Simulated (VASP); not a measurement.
# Si16O (a cell with a defect) in VASP: a series of runs

Runs on Si16O (a cell with a defect). Level: PBE. Tasks: single point.

All numbers are computed with VASP 6.6.1; they aren't measurements. Logs are shortened: lines on timing, memory, paths and dates and some standing lists are left out, and cuts for length are marked.

## 1. The cell of the first run

The cell holds a defect, 17 atoms: a = 7.679 Å, b = 7.679 Å, c = 7.679 Å, α = 60.00°, β = 60.00°, γ = 60.00°.

## 2. Single point, PBE, collinear spin, zero start

INCAR

```
PREC = Accurate ; ENCUT = 520
EDIFF = 1E-6 ; ISMEAR = 0
SIGMA = 0.05 ; LREAL = Auto
LASPH = T ; NELM = 150
ALGO = Normal ; ISIF = 2
LWAVE = F ; LCHARG = F
ISPIN = 2 ; MAGMOM = 0 0 0 0 0 0 0 0 0 0 0 0 0 0 0 0 0
LORBIT = 11 ; GGA = PE
NBANDS = 53
```

KPOINTS

```
Automatic mesh
0
Gamma
  2 2 2
```

POSCAR

```
Si16O
1.0
    0.0000000000      5.4300000000      5.4300000000
    5.4300000000      0.0000000000      5.4300000000
    5.4300000000      5.4300000000      0.0000000000
Si O
16 1
Direct
   -0.0051120626     -0.0050437385     -0.0021619705
    0.1122680479      0.0748870166      0.1658406077
    0.0000148250     -0.0574553407      0.5370236648
    0.1223242173      0.1059035912      0.6244093002
   -0.0481354512      0.5442444751      0.0050702578
    0.1191823204      0.6255239411      0.1219821363
   -0.0074646409      0.4814125230      0.4979521179
    0.1255124309      0.5709822284      0.6488862799
    0.4686608656      0.0471728361     -0.0080275322
    0.6189101289      0.1376828729      0.1247749540
    0.4964181400     -0.0033498158      0.4989387661
    0.6249694291      0.1212933702      0.6206344383
    0.4926551565      0.5131592081     -0.0053336096
    0.5807628913      0.6756790976      0.1171094843
    0.4968442910      0.4971196133      0.4922133517
    0.6183461326      0.6221284530      0.6205967772
    0.9315795580      0.3096226519      0.1873233886
```

Potentials or basis: VASP PAW PBE potentials, release 64 (Si, O).

On the command line:

```bash
> cat potpaw_PBE.64/Si/POTCAR potpaw_PBE.64/O/POTCAR > POTCAR
> mpirun -np 1 vasp_std > vasp.out
```

OUTCAR:

```text
PREC = Accurate
   ENCUT = 520
   EDIFF = 1E-6
   ISMEAR = 0
   LREAL = Auto
   LASPH = T
   NELM = 150
   ISIF = 2
   ISPIN = 2
   LORBIT = 11
   GGA = PE

 ion  position               nearest neighbor table
   1  0.995  0.995  0.998-   2 2.32   6 2.32   4 2.34  10 2.36
   2  0.112  0.075  0.166-  17 1.66   1 2.32   9 2.32   3 2.33   5 2.94
   3  0.000  0.943  0.537-   2 2.33   8 2.33   4 2.36  12 2.38
   4  0.122  0.106  0.624-   1 2.34  11 2.35   7 2.35   3 2.36
   5  0.952  0.544  0.005-  17 1.66   6 2.32   8 2.32  14 2.33   2 2.94
   6  0.119  0.626  0.122-   5 2.32   1 2.32  13 2.34   7 2.36
   7  0.993  0.481  0.498-  16 2.35   8 2.35   4 2.35   6 2.36
   8  0.126  0.571  0.649-   5 2.32   3 2.33  15 2.35   7 2.35
   9  0.469  0.047  0.992-   2 2.32  14 2.33  12 2.35  10 2.35
  10  0.619  0.138  0.125-  11 2.35   9 2.35  13 2.35   1 2.36
  11  0.496  0.997  0.499-   4 2.35  16 2.35  10 2.35  12 2.35
  12  0.625  0.121  0.621-  11 2.35   9 2.35  15 2.36   3 2.38
  13  0.493  0.513  0.995-   6 2.34  16 2.35  10 2.35  14 2.36
  14  0.581  0.676  0.117-   5 2.33   9 2.33  13 2.36  15 2.38
  15  0.497  0.497  0.492-  16 2.35   8 2.35  12 2.36  14 2.38
  16  0.618  0.622  0.621-  13 2.35  11 2.35   7 2.35  15 2.35
  17  0.932  0.310  0.187-   2 1.66   5 1.66

  LATTYP: Found a face centered cubic cell.
 ALAT       =    10.8600000000

  Lattice vectors:

 A1 = (   0.0000000000,   5.4300000000,   5.4300000000)
 A2 = (   5.4300000000,   0.0000000000,   5.4300000000)
 A3 = (   5.4300000000,   5.4300000000,   0.0000000000)

Analysis of symmetry for initial positions (statically):
=====================================================================
 Subroutine PRICEL returns:
 Original cell was already a primitive cell.

 Routine SETGRP: Setting up the symmetry group for a
 face centered cubic supercell.

 Subroutine GETGRP returns: Found  1 space group operations
 (whereof  1 operations were pure point group operations)
 out of a pool of 48 trial point group operations.

The static configuration has the point symmetry C_1 .

Analysis of symmetry for dynamics (positions and initial velocities):
=====================================================================
 Subroutine PRICEL returns:
 Original cell was already a primitive cell.

 Routine SETGRP: Setting up the symmetry group for a
 face centered cubic supercell.

 Subroutine GETGRP returns: Found  1 space group operations
 (whereof  1 operations were pure point group operations)
 out of a pool of 48 trial point group operations.

The dynamic configuration has the point symmetry C_1 .

Analysis of structural, dynamic, and magnetic symmetry:
=====================================================================
 Subroutine PRICEL returns:
 Original cell was already a primitive cell.

 Routine SETGRP: Setting up the symmetry group for a
 face centered cubic supercell.

 Subroutine GETGRP returns: Found  1 space group operations
 (whereof  1 operations were pure point group operations)
 out of a pool of 48 trial point group operations.

The overall configuration has the point symmetry C_1 .

 Subroutine INISYM returns: Found  1 space group operations
 (whereof  1 operations are pure point group operations),
 and found     1 'primitive' translations

----------------------------------------------------------------------------------------

                                     Primitive cell

  volume of cell :     320.2060

  direct lattice vectors                    reciprocal lattice vectors
     0.000000000  5.430000000  5.430000000    -0.092081031  0.092081031  0.092081031
     5.430000000  0.000000000  5.430000000     0.092081031 -0.092081031  0.092081031
     5.430000000  5.430000000  0.000000000     0.092081031  0.092081031 -0.092081031

  length of vectors
     7.679179644  7.679179644  7.679179644     0.159489025  0.159489025  0.159489025

  position of ions in fractional coordinates (direct lattice)
     0.994887937  0.994956262  0.997838030
     0.112268048  0.074887017  0.165840608
[... 42 lines left out ...]
  ---------------------------------------------------
  free energy    TOTEN  =       -92.69624051 eV

  energy without entropy =      -92.69624051  energy(sigma->0) =      -92.69624051

 E-fermi :   6.1272     XC(G=0):  -9.5327

 val. band max:        5.8792035313   @ k =   0.0000   0.0000   0.0000
 cond. band min:       6.3732421401   @ k =   0.0000   0.0000   0.0000
 fundamental gap:      0.4940386088
 Fermi energy:         6.1272467819

 spin component 1

 k-point     1 :       0.0000    0.0000    0.0000
  band No.  band energies     occupation
      1     -14.4376      1.00000
      2      -5.8120      1.00000
      3      -4.3823      1.00000
      4      -3.6906      1.00000
      5      -3.6668      1.00000
      6      -3.3249      1.00000
[... 389 lines left out ...]
     46      10.3389      0.00000
     47      10.4265      0.00000
 Fermi energy:         6.1272467819

 spin component 2

 k-point     1 :       0.0000    0.0000    0.0000
  band No.  band energies     occupation
      1     -14.4376      1.00000
      2      -5.8120      1.00000
      3      -4.3823      1.00000
      4      -3.6906      1.00000
      5      -3.6668      1.00000
      6      -3.3249      1.00000
[... 389 lines left out ...]
     46      10.3389      0.00000
     47      10.4265      0.00000
 [bands above 47 left out]

------------------------ aborting loop because EDIFF is reached ----------------------------------------

  FORCE on cell =-STRESS in cart. coord.  units (eV):
  Direction    XX          YY          ZZ          XY          YZ          ZX
  --------------------------------------------------------------------------------------
  -------------------------------------------------------------------------------------
  Total        8.4269823      9.0383751      8.4467676     -2.2951556     -2.2518540      3.0130358
  in kB       42.1651042     45.2242588     42.2641015    -11.4840015    -11.2673383     15.0759741
  external PRESSURE =      43.2178215 kB  Pullay stress =       0.0000000 kB

 VOLUME and BASIS-vectors are now :
 -----------------------------------------------------------------------------
  energy-cutoff  :      520.00
  volume of cell :      320.21
      direct lattice vectors                 reciprocal lattice vectors
     0.000000000  5.430000000  5.430000000    -0.092081031  0.092081031  0.092081031
     5.430000000  0.000000000  5.430000000     0.092081031 -0.092081031  0.092081031
     5.430000000  5.430000000  0.000000000     0.092081031  0.092081031 -0.092081031

 POSITION                                       TOTAL-FORCE (eV/Angst)
 -----------------------------------------------------------------------------------
     10.82087     10.82050     10.80485        -0.003182      0.004991     -0.002306
      1.30715      1.51013      1.01625        -0.034998      0.030973     -0.022564
      8.03406      2.91612      5.11810        -0.002248     -0.004641      0.006109
      3.96560      4.05476      1.23928        -0.000764     -0.000181      0.000941
      2.98278      5.19616      8.12387         0.023027     -0.032383      0.035732
      4.05896      1.30952      4.04375        -0.001445     -0.003851      0.001821
[... 9 lines left out ...]
      6.74800      6.72746      6.73578         0.000426     -0.000078      0.000684
      2.69842      6.07564      6.73973         0.016185      0.000277     -0.017684
 -----------------------------------------------------------------------------------
    total drift:                               -0.007310     -0.000128     -0.002719

  FREE ENERGIE OF THE ION-ELECTRON SYSTEM (eV)
  ---------------------------------------------------
  free  energy   TOTEN  =       -92.6962405060 eV

  energy  without entropy=      -92.6962405060  energy(sigma->0) =      -92.69624051

 total charge

# of ion       s       p       d       tot
------------------------------------------
    1        0.744   0.977   0.000   1.722
    2        0.742   0.945   0.000   1.687
    3        0.749   0.955   0.000   1.704
    4        0.739   0.954   0.000   1.693
    5        0.742   0.945   0.000   1.687
    6        0.744   0.977   0.000   1.721
[... 9 lines left out ...]
   16        0.738   0.960   0.000   1.698
   17        1.576   3.598   0.000   5.174
--------------------------------------------------
tot         13.462  18.889   0.000  32.350

 magnetization (x)

# of ion       s       p       d       tot
------------------------------------------
    1       -0.000  -0.000   0.000  -0.000
    2        0.000   0.000   0.000   0.000
    3        0.000  -0.000   0.000   0.000
    4        0.000  -0.000   0.000  -0.000
    5        0.000   0.000   0.000   0.000
    6        0.000   0.000   0.000   0.000
[... 9 lines left out ...]
   16        0.000   0.000   0.000   0.000
   17        0.000  -0.000   0.000  -0.000
--------------------------------------------------
tot          0.000  -0.000   0.000   0.000
```

Run time: 9.1 min. Hardware: 1 thread of Intel Xeon Platinum 8259CL at 2.50GHz (Skylake/Cascade Lake), shared host; peak memory 0.71 GiB.

Results:

| Item | Value |
| --- | --- |
| Free energy | -92.6962 eV |
| Pressure | 4.3 GPa |
| Largest force | 0.053 eV/Å |
| Band gap on the k mesh | 0.49 eV |
| Net moment | 0.00 μB per cell |
| Valence electrons inside the program's atomic spheres | Si 1.72, 1.69, 1.70, 1.71, 1.68 (each value once); O 5.17 |

Forces in eV/Å, atoms in the order of the input:
```
Si  -0.003  0.005 -0.002
Si  -0.035  0.031 -0.023
Si  -0.002 -0.005  0.006
Si  -0.001  0.000  0.001
Si   0.023 -0.032  0.036
Si  -0.001 -0.004  0.002
Si  -0.002 -0.001 -0.002
Si   0.010 -0.001 -0.001
Si  -0.001  0.002 -0.008
Si   0.001  0.000  0.002
Si  -0.001  0.000 -0.001
Si  -0.001 -0.005  0.004
Si   0.003  0.001  0.003
Si  -0.004  0.004  0.001
Si  -0.002  0.006  0.000
Si   0.000  0.000  0.001
O    0.016  0.000 -0.018
```

Levels at points of the mesh, in eV from the valence-band top:
Spin up:
```
           k point  band 32  band 33  band 34  band 35  band 36  band 37  band 38  band 39
(0.00, 0.00, 0.00)    -0.92    -0.32    -0.06     0.00     0.49     0.79     0.82     0.99
(0.50, 0.00, 0.00)    -1.22    -0.79    -0.61    -0.54     1.32     1.43     1.60     1.71
(0.00, 0.50, 0.00)    -0.74    -0.66    -0.66    -0.06     1.16     1.47     1.55     1.56
(0.00, 0.00, 0.50)    -1.21    -0.80    -0.61    -0.54     1.32     1.43     1.60     1.71
(0.50, 0.50, 0.50)    -1.22    -0.75    -0.63    -0.56     1.21     1.47     1.62     1.67
(0.50, 0.50, 0.00)    -1.43    -1.26    -1.18    -0.51     1.28     1.48     2.33     2.41
(0.00, 0.50, 0.50)    -1.43    -1.26    -1.18    -0.49     1.28     1.48     2.33     2.41
(0.50, 0.00, 0.50)    -1.36    -1.33    -1.02    -0.94     1.43     1.48     2.31     2.41
```
Spin down:
```tsv
k point	band 33	band 34	band 35	band 36	band 37	band 38
(0.00, 0.00, 0.00)	-0.32	-0.06	0.00	0.49	0.79	0.82
(0.50, 0.00, 0.00)	-0.79	-0.61	-0.54	1.32	1.43	1.60
(0.00, 0.50, 0.00)	-0.66	-0.66	-0.06	1.16	1.47	1.55
(0.00, 0.00, 0.50)	-0.80	-0.61	-0.54	1.32	1.43	1.60
(0.50, 0.50, 0.50)	-0.75	-0.63	-0.56	1.21	1.47	1.62
(0.50, 0.50, 0.00)	-1.26	-1.18	-0.51	1.28	1.48	2.33
(0.00, 0.50, 0.50)	-1.26	-1.18	-0.49	1.28	1.48	2.33
(0.50, 0.00, 0.50)	-1.33	-1.02	-0.94	1.43	1.48	2.31
```

Caveat: the k points lie up to 0.50 Å⁻¹ apart.

(Part 1 of 2 ends here.)
